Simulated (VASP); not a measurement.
# Mg (Fd-3m) in VASP: single point with LDA

Aim: the single point of Mg with LDA.

Everything below comes from runs of VASP 6.6.1. Logs are shortened: lines on timing, memory, paths and dates and some standing lists are left out, and cuts for length are marked.

## Step 1: The cell of the first run

Symmetry: Fd-3m, No. 227, cubic system. Conventional cell: a = 6.855 Å, b = 6.855 Å, c = 6.855 Å, α = 90.00°, β = 90.00°, γ = 90.00°. Mg (site symmetry -43m) has 4 Mg at 2.97 Å within 3.9 Å.

This isn't the form of Mg at room conditions, which is hcp.

## Step 2: Single point, LDA

INCAR reads:

```
SYSTEM = Mg
ALGO = Normal
EDIFF = 1E-6
ENCUT = 600
GGA = CA
GGA_COMPAT = .FALSE.
ISIF = 2
ISMEAR = -1
LASPH = .TRUE.
LCHARG = .FALSE.
LREAL = .FALSE.
LWAVE = .FALSE.
NBANDS = 9
NELM = 120
PREC = Accurate
SIGMA = 0.08
```

KPOINTS reads:

```
k-points
0
G
  9 9 9
  0 0 0
```

POSCAR reads:

```
Mg
1.0
    0.0000000000      3.4275338026      3.4275338026
    3.4275338026      0.0000000000      3.4275338026
    3.4275338026      3.4275338026      0.0000000000
Mg
2
Direct
    0.0000000000      0.0000000000      0.0000000000
    0.2500000000      0.2500000000      0.2500000000
```

Potentials or basis: VASP PAW LDA potentials, release 64 (Mg).

Run with:

```console
> cat potpaw_LDA.64/Mg/POTCAR > POTCAR
> mpirun -np 1 vasp_std > vasp.out
```

OUTCAR:

```text
SYSTEM = Mg
   EDIFF = 1E-6
   ENCUT = 600
   GGA = CA
   ISIF = 2
   ISMEAR = -1
   LASPH = .TRUE.
   LREAL = .FALSE.
   NELM = 120
   PREC = Accurate

 ion  position               nearest neighbor table
   1  0.000  0.000  0.000-   2 2.97   2 2.97   2 2.97   2 2.97
   2  0.250  0.250  0.250-   1 2.97   1 2.97   1 2.97   1 2.97

  LATTYP: Found a face centered cubic cell.
 ALAT       =     6.8550676052

  Lattice vectors:

 A1 = (   0.0000000000,   3.4275338026,   3.4275338026)
 A2 = (   3.4275338026,   0.0000000000,   3.4275338026)
 A3 = (   3.4275338026,   3.4275338026,   0.0000000000)

Analysis of symmetry for initial positions (statically):
=====================================================================
 Subroutine PRICEL returns:
 Original cell was already a primitive cell.

 Routine SETGRP: Setting up the symmetry group for a
 face centered cubic supercell.

 Subroutine GETGRP returns: Found 48 space group operations
 (whereof 24 operations were pure point group operations)
 out of a pool of 48 trial point group operations.

The static configuration has the point symmetry T_d .
 The point group associated with its full space group is O_h .

Analysis of symmetry for dynamics (positions and initial velocities):
=====================================================================
 Subroutine PRICEL returns:
 Original cell was already a primitive cell.

 Routine SETGRP: Setting up the symmetry group for a
 face centered cubic supercell.

 Subroutine GETGRP returns: Found 48 space group operations
 (whereof 24 operations were pure point group operations)
 out of a pool of 48 trial point group operations.

The dynamic configuration has the point symmetry T_d .
 The point group associated with its full space group is O_h .

 Subroutine INISYM returns: Found 48 space group operations
 (whereof 24 operations are pure point group operations),
 and found     1 'primitive' translations

----------------------------------------------------------------------------------------

                                     Primitive cell

  volume of cell :      80.5333

  direct lattice vectors                    reciprocal lattice vectors
     0.000000000  3.427533803  3.427533803    -0.145877482  0.145877482  0.145877482
     3.427533803  0.000000000  3.427533803     0.145877482 -0.145877482  0.145877482
     3.427533803  3.427533803  0.000000000     0.145877482  0.145877482 -0.145877482

  length of vectors
     4.847264789  4.847264789  4.847264789     0.252667210  0.252667210  0.252667210

  position of ions in fractional coordinates (direct lattice)
     0.000000000  0.000000000  0.000000000
     0.250000000  0.250000000  0.250000000

  ion indices of the primitive-cell ions
   primitive index   ion index
                 1           1
                 2           2

----------------------------------------------------------------------------------------

 KPOINTS: k-points

Automatic generation of k-mesh.
 Grid dimensions read from file:
 generate k-points for:    9    9    9

 Generating k-lattice:

  Cartesian coordinates                     Fractional coordinates (reciprocal lattice)
    -0.016208609  0.016208609  0.016208609     0.111111111  0.000000000  0.000000000
     0.016208609 -0.016208609  0.016208609     0.000000000  0.111111111  0.000000000
     0.016208609  0.016208609 -0.016208609     0.000000000  0.000000000  0.111111111

  Length of vectors
     0.028074134  0.028074134  0.028074134

  Shift w.r.t. Gamma in fractional coordinates (k-lattice)
     0.000000000  0.000000000  0.000000000

 Subroutine IBZKPT returns following result:
 ===========================================

 Found     35 irreducible k-points:

 Following reciprocal coordinates:
            Coordinates               Weight
  0.000000  0.000000  0.000000      1.000000
  0.111111  0.000000  0.000000      8.000000
  0.222222  0.000000  0.000000      8.000000
  0.333333  0.000000  0.000000      8.000000
  0.444444  0.000000  0.000000      8.000000
  0.111111  0.111111  0.000000      6.000000
[... 16 lines left out ...]
 -0.333333  0.333333  0.000000     12.000000
  0.444444  0.444444  0.000000      6.000000
 [... further k-points ...]
   k-points           NKPTS =     35   k-points in BZ     NKDIM =     35   number of bands    NBANDS=      9
   number of dos      NEDOS =    301   number of ions     NIONS =      2
   total plane-waves  NPLWV =  64000
   dimension x,y,z NGX =    40 NGY =   40 NGZ =   40
   dimension x,y,z NGXF=    80 NGYF=   80 NGZF=   80
   ions per type =               2
   NGX,Y,Z   is equivalent  to a cutoff of  13.72, 13.72, 13.72 a.u.
   NGXF,Y,Z  is equivalent  to a cutoff of  27.44, 27.44, 27.44 a.u.
 SYSTEM =  Mg
   PREC   = accura    normal or accurate (medium, high low for compatibility)
   ISTART =      0    job   : 0-new  1-cont  2-samecut
   ICHARG =      2    charge: 1-file 2-atom 10-const
   ISPIN  =      1    spin polarized calculation?
   LNONCOLLINEAR =      F non collinear calculations
   LSORBIT =      F    spin-orbit coupling
   LASPH  =      T    aspherical Exc in radial PAW
   ENCUT  =  600.0 eV  44.10 Ry    6.64 a.u.   9.68  9.68  9.68*2*pi/ulx,y,z
   NELM   =    120;   NELMIN=  2; NELMDL= -5     # of ELM steps
   EDIFF  = 0.1E-05   stopping-criterion for ELM
   LREAL  =      F    real-space projection
[... 7 lines left out ...]
   TEBEG  =    0.0;   TEEND  =   0.0 temperature during run
   PSTRESS=    0.0 pullay stress
   NELECT =       4.0000    total number of electrons
   NUPDOWN=      -1.0000    fix difference up-down
   EMIN   =  10.00;   EMAX   =-10.00  energy-range for DOS
   EFERMI =   0.00;   METHOD = LEGACY
   ISMEAR =    -1;   SIGMA  =   0.08  broadening in eV -4-tet -1-fermi 0-gaus
   EFERMI_NEDOS =   21; number of points for ismear=-14 and -15
   IALGO  =     38    algorithm
   IMIX   =      4    mixing-type and parameters
     AMIX     =   0.40;   BMIX     =  1.00
     AMIX_MAG =   1.60;   BMIX_MAG =  1.00
  volume/ion in A,a.u.               =      40.27       271.73
  Fermi-wavevector in a.u.,A,eV,Ry     =   0.601778  1.137196  4.927172  0.362137
  Thomas-Fermi vector in A             =   1.654139
   LORBIT       =      0    0 simple, 1 ext, 2 COOP (PROOUT), +10 PAW based schemes
   GGA     = CA    functional components
   LHFCALC =     F    Hartree Fock is set to
   AEXX    =    0.0000 exact exchange contribution
   IVDW    =     0    specifies the selected vdW correction
   LEPSILON=     F    determine dielectric tensor
   LRPA    =     F    only Hartree local field effects (RPA)
 non-spin polarized calculation
  energy-cutoff  :      600.00
  volume of cell :       80.53
 maximum number of plane-waves:      2733
   NGX = 19   NGY = 19   NGZ = 19

 number of electron       4.0000000 magnetization

 Free energy of the ion-electron system (eV)
  ---------------------------------------------------
  ext. energy  EPLUGINS =         0.00000000
  ---------------------------------------------------
  free energy    TOTEN  =        -1.95962801 eV

  energy without entropy =       -1.93475243  energy(sigma->0) =       -1.94719022

 E-fermi :  -0.0416     XC(G=0):  -6.8255

 val. band max:       -0.1086365155   @ k =  -0.2222   0.3333   0.1111
 cond. band min:       0.1213134960   @ k =  -0.4444   0.3333   0.1111
 fundamental gap:      0.2299500115
 Fermi energy:        -0.0415634303

 k-point     1 :       0.0000    0.0000    0.0000
  band No.  band energies     occupation
      1      -4.9807      2.00000
      2       3.1354      0.00000
      3       3.1354      0.00000
      4       3.1354      0.00000
      5       4.2139      0.00000
      6       4.2139      0.00000
      7       4.2139      0.00000
      8       5.5528      0.00000
      9       6.6777      0.00000

 k-point     2 :       0.1111    0.0000    0.0000
  band No.  band energies     occupation
      1      -4.8700      2.00000
      2       2.1052      0.00000
      3       2.9202      0.00000
      4       2.9202      0.00000
      5       4.3155      0.00000
      6       4.5133      0.00000
      7       4.5133      0.00000
      8       6.1602      0.00000
      9       6.7113      0.00000

 k-point     3 :       0.2222    0.0000    0.0000
  band No.  band energies     occupation
      1      -4.5421      2.00000
      2       0.6358      0.00042
      3       2.6078      0.00000
      4       2.6078      0.00000
      5       4.0716      0.00000
      6       4.8004      0.00000
      7       4.8004      0.00000
      8       6.5564      0.00000
      9       6.5564      0.00000

 k-point     4 :       0.3333    0.0000    0.0000
  band No.  band energies     occupation
      1      -4.0175      2.00000
      2      -0.7047      1.99950
      3       2.3921      0.00000
      4       2.3921      0.00000
      5       3.8477      0.00000
      6       4.5971      0.00000
      7       4.5971      0.00000
      8       6.6559      0.00000
      9       7.3461      0.00000
[... 205 lines left out ...]
 k-point    22 :      -0.4444    0.3333    0.0000
  band No.  band energies     occupation
      1      -2.5396      2.00000
      2      -1.5168      2.00000
      3      -0.1866      1.71942
      4       1.2270      0.00000
      5       2.7496      0.00000
      6       4.6369      0.00000
      7       7.1756      0.00000
      8       7.5826      0.00000
      9       8.4926      0.00000

 k-point    23 :      -0.3333    0.3333    0.0000
  band No.  band energies     occupation
      1      -2.6347      2.00000
      2      -1.4144      2.00000
      3      -0.4734      1.99099
      4       1.4977      0.00000
      5       3.0528      0.00000
      6       6.0402      0.00000
      7       6.8126      0.00000
      8       7.0378      0.00000
      9       7.3754      0.00000

 k-point    24 :       0.4444    0.4444    0.0000
  band No.  band energies     occupation
      1      -2.6818      2.00000
      2      -1.4723      2.00000
      3       0.9775      0.00001
      4       0.9775      0.00001
      5       2.3828      0.00000
      6       2.5445      0.00000
      7       8.9417      0.00000
      8       8.9417      0.00000
      9       9.5915      0.00000

 [... further k-points ...]

------------------------ aborting loop because EDIFF is reached ----------------------------------------

  FORCE on cell =-STRESS in cart. coord.  units (eV):
  Direction    XX          YY          ZZ          XY          YZ          ZX
  --------------------------------------------------------------------------------------
  -------------------------------------------------------------------------------------
  Total       -0.4420693     -0.4420693     -0.4420693     -0.0000000     -0.0000000      0.0000000
  in kB       -8.7947955     -8.7947955     -8.7947955     -0.0000000     -0.0000000      0.0000000
  external PRESSURE =      -8.7947955 kB  Pullay stress =       0.0000000 kB

 VOLUME and BASIS-vectors are now :
 -----------------------------------------------------------------------------
  energy-cutoff  :      600.00
  volume of cell :       80.53
      direct lattice vectors                 reciprocal lattice vectors
     0.000000000  3.427533803  3.427533803    -0.145877482  0.145877482  0.145877482
     3.427533803  0.000000000  3.427533803     0.145877482 -0.145877482  0.145877482
     3.427533803  3.427533803  0.000000000     0.145877482  0.145877482 -0.145877482

 POSITION                                       TOTAL-FORCE (eV/Angst)
 -----------------------------------------------------------------------------------
      0.00000      0.00000      0.00000        -0.000000     -0.000000     -0.000000
      1.71377      1.71377      1.71377         0.000000      0.000000      0.000000
 -----------------------------------------------------------------------------------
    total drift:                               -0.000000      0.000000      0.000000

  FREE ENERGIE OF THE ION-ELECTRON SYSTEM (eV)
  ---------------------------------------------------
  free  energy   TOTEN  =        -1.9596280122 eV

  energy  without entropy=       -1.9347524264  energy(sigma->0) =       -1.94719022
```

Run time: 32 s. Hardware: 1 thread of Intel Xeon 8481C, shared host; peak memory 0.2 GiB.

Results:

| Property | Result |
| --- | --- |
| Free energy | -1.9596 eV |
| Pressure | -0.9 GPa |
| Band gap on the k mesh | zero (bands 2 and 3 overlap by 3.61 eV) |

The gap in the log of VASP goes by the Fermi energy; the results here count the filled bands.